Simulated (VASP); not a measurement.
## CuI: single point with PBE-based screened hybrid with 40 % exact exchange

The system is CuI.

```
CELL_PARAMETERS angstrom
0.00000 3.01204 3.01204
3.01204 0.00000 3.01204
3.01204 3.01204 0.00000
ATOMIC_POSITIONS crystal
Cu 0.25000 0.25000 0.25000
I 0.00000 0.00000 0.00000
```

* Program: VASP 6.6.1
* Task: single point
* Functional: PBE-based screened hybrid with 40 % exact exchange
* Potentials or basis: VASP PAW PBE potentials, release 64 (Cu, I)
* Cutoff: 520 eV
* k mesh: 4 × 4 × 4
* Occupations: gaussian, width 0.01 eV
* Spin: no spin polarisation
* Dipole correction: no
* Grid for exact exchange (PRECFOCK): Normal
* Share of exact exchange: 0.4
* Further INCAR settings: ALGO = Normal; EDIFF = 1e-07; NBANDS = 16
* Screening parameter: 0.2078 1/Å

| Quantity | Value |
| --- | --- |
| Pressure | 1.6 GPa |
| Band gap on the k mesh | 3.50 eV |

Levels at points of the mesh, in eV from the valence-band top:
```
           k point  band 7  band 8  band 9  band 10  band 11  band 12
(0.00, 0.00, 0.00)    0.00    0.00    0.00     3.50     7.13     7.13
(0.50, 0.00, 0.00)   -2.93   -0.92   -0.92     4.47     7.62     7.62
(0.50, 0.50, 0.00)   -2.71   -2.24   -2.24     4.54     5.06    12.01
```

Run time: 14 min on 1 thread of Intel(R) Xeon(R) Platinum 8259CL CPU @ 2.50GHz (Skylake/Cascade Lake), on a shared host, peak memory 0.29 GiB.

Caveat: the k points lie up to 0.45 Å⁻¹ apart; the PAW data sets were made with another functional, which shifts forces and pressure a little; spin-orbit coupling is left out, which moves the levels of the heavy elements.
